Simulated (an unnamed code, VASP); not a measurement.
## Sc in VASP and in the unnamed code

```
Sc
1.0
     0.00000    3.13859    3.13859
     3.13859    0.00000    3.13859
     3.13859    3.13859    0.00000
Sc
2
Direct
  0.87500 0.87500 0.87500
  0.12500 0.12500 0.12500
```

Alike in both runs: task relaxation of cell and atoms; functional PBE; k mesh 12 × 12 × 12; occupations fermi-dirac, width 0.08 eV; no spin polarisation.

```csv
,VASP,unnamed code
version,VASP 6.6.1,unnamed code
potentials or method,"VASP PAW PBE potentials, release 64 (Sc_sv)","PAW with the unnamed code's default frozen-core files, scalar-relativistic"
plane-wave cutoff (eV),600,420
valence electrons in the cell,22,22
```

The unnamed code gave:

* relaxed volume (Å³/atom): 34.87
* relaxed length of the cell vector where the two differ most in proportion (Å): 4.620

**Question.** What did VASP give for the same quantities?

**Answer.** Relaxed volume (Å³/atom): 35.09; relaxed length of the cell vector where the two differ most in proportion (Å): 4.630.

How long it took:

- unnamed code: 9.3 s of wall time on 1 thread of an Intel Xeon 6975P-C (Granite Rapids), started by `dft run input.yaml --threads 1 --pin off --max-ram 2048MiB --backend cpu --events-out ev --progress --plain --runs-dir out`.

Each run was timed once on a shared host, so it is rough. The unnamed code's time covers its whole relaxation, of 5 steps. The unnamed code was a development build. These times show the scale of the cost.
